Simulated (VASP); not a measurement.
P:

```
P
1.0
     4.63772    2.69899    1.60659
    -4.62051    2.71851    1.52269
     0.06823   -5.48368    6.37111
P
12
Direct
  0.98601 0.80314 0.49304
  0.46733 0.29787 0.00049
  0.85625 0.32876 0.14488
  0.35672 0.83211 0.64636
  0.04943 0.74355 0.23285
  0.54562 0.24072 0.73291
  0.51601 0.70788 0.00478
  0.02897 0.22431 0.51263
  0.64562 0.16300 0.35318
  0.14245 0.65371 0.84895
  0.44363 0.76021 0.26373
  0.96196 0.24473 0.76620
```

- Program: VASP 6.6.1
- Task: relaxation of cell and atoms
- Functional: PBE
- Potentials or basis: VASP PAW PBE potentials, release 64 (P)
- Cutoff: 600 eV
- k mesh: 4 × 4 × 2
- Occupations: gaussian, width 0.1 eV
- Spin: no spin polarisation

At the start: pressure 1.7 GPa; volume 19.93 Å³/atom.

Question: How do energy, volume and symmetry change on relaxing?

Answer: Over 18 steps the energy falls by 45.5 meV/atom and the volume is 19.89 Å³/atom (-0.2 %); space group P1 (No. 1, to 0.1 Å) before, R-3 (No. 148, to 0.1 Å).

The path:
| step | energy change (eV) | largest force (eV/Å) | pressure (GPa) | volume (Å³) |
| --- | --- | --- | --- | --- |
| 1 | 0.0000 | 1.9203 | 1.70 | 239.19 |
| 2 | -0.2741 | 0.7558 | -1.89 | 246.38 |
| 3 | -0.4373 | 0.7314 | -0.96 | 243.48 |
| 4 | -0.5091 | 0.3345 | -0.02 | 240.23 |
| 5 | -0.5105 | 0.3928 | 0.14 | 239.73 |
| 6 | -0.5256 | 0.2554 | -0.08 | 239.85 |
| 7 | -0.5284 | 0.2060 | -0.22 | 239.93 |
| 8 | -0.5380 | 0.1353 | -0.05 | 239.01 |
| 9 | -0.5386 | 0.1577 | 0.00 | 238.74 |
| 10 | -0.5433 | 0.0679 | 0.09 | 238.26 |
| 11 | -0.5434 | 0.0596 | 0.10 | 238.18 |
| 12 | -0.5443 | 0.0446 | -0.06 | 238.61 |
| 13 | -0.5443 | 0.0524 | -0.12 | 238.74 |
| 14 | -0.5450 | 0.0354 | -0.06 | 238.64 |
| 15 | -0.5455 | 0.0487 | 0.04 | 238.47 |
| 16 | -0.5461 | 0.0288 | 0.03 | 238.53 |
| 17 | -0.5462 | 0.0325 | 0.02 | 238.57 |
| 18 | -0.5464 | 0.0181 | -0.03 | 238.71 |

Final structure:
```cif
data_structure
_symmetry_space_group_name_H-M 'P 1'
_symmetry_Int_Tables_number 1
_cell_length_a 5.5853
_cell_length_b 5.6145
_cell_length_c 8.3511
_cell_angle_alpha 95.529
_cell_angle_beta 95.529
_cell_angle_gamma 112.262
_cell_volume 238.71
loop_
_atom_site_label
_atom_site_type_symbol
_atom_site_fract_x
_atom_site_fract_y
_atom_site_fract_z
_atom_site_occupancy
P1 P 0.97239 0.79035 0.49509 1
P2 P 0.47335 0.29063 0.99531 1
P3 P 0.84818 0.32781 0.14407 1
P4 P 0.34646 0.82575 0.64417 1
P5 P 0.05049 0.75599 0.23634 1
P6 P 0.54970 0.25399 0.73628 1
P7 P 0.52693 0.70861 0.00430 1
P8 P 0.02687 0.20871 0.50511 1
P9 P 0.65329 0.17458 0.35596 1
P10 P 0.15204 0.67261 0.85616 1
P11 P 0.45067 0.74670 0.26336 1
P12 P 0.94964 0.24425 0.76384 1
```

Cost: the PBE cell relaxation behind this (12 atoms in its input) took 71 min (wall time) on one MPI rank of Intel Xeon 8259CL. Launch command: `mpirun -np 1 vasp_std > vasp.out`. The host was shared with other jobs, which can slow a run.
